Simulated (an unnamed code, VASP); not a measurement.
# Two plane-wave programs on MoS2

```
Mo S
1.0
     3.12233    0.00000    0.00000
    -1.56116    2.70401    0.00000
     0.00000    0.00000   12.08257
Mo S
2 4
Direct
  0.66667 0.33333 0.25000
  0.33333 0.66667 0.75000
  0.66667 0.33333 0.62137
  0.33333 0.66667 0.37863
  0.66667 0.33333 0.87863
  0.33333 0.66667 0.12137
```

Alike in both runs: functional LDA; k mesh 12 × 12 × 2; occupations gaussian, width 0.02 eV; no spin polarisation.

The unnamed code relaxed the structure, and its values are those at the end. VASP's run is a single point on that final structure, the one shown.

```csv
,VASP,unnamed code
version,VASP 6.6.1,unnamed code
potentials or method,"VASP PAW LDA potentials, release 64 (Mo_sv, S), cutoff 520 eV","scalar-relativistic, plane waves, PAW"
valence electrons in the cell,52,52
```

```tsv
	VASP	unnamed code	unnamed code less VASP
gap on the k mesh at the Fermi level (eV)	0.74	0.73	-0.010
least direct gap on the mesh (eV)	1.77	1.76	-0.007
pressure (GPa)	0.1	0.0	-0.09
rms of the force components (eV/Å)	0.007	0.000	-0.0071
```

LDA's correlation is that of Perdew and Zunger in VASP and of Perdew and Wang (1992) in the unnamed code.

Cost of the runs:

|  | unnamed code | VASP |
| --- | --- | --- |
| wall time | 8.2 s | not given |
| run on | 4 threads | 1 core |
| processor | Intel Xeon 6975P-C (Granite Rapids) | Intel Xeon Platinum 8375C (Ice Lake) |
| launch command | `dft run input.yaml --threads 4 --pin off --max-ram 10240MiB --backend cpu --events-out ev --progress --plain --runs-dir out` | `mpirun -np 1 vasp_std > vasp.out` |

Each time is that of a single run on a shared host, so it is rough. The unnamed code's time covers its whole relaxation, of 7 steps. The unnamed code was a development build.
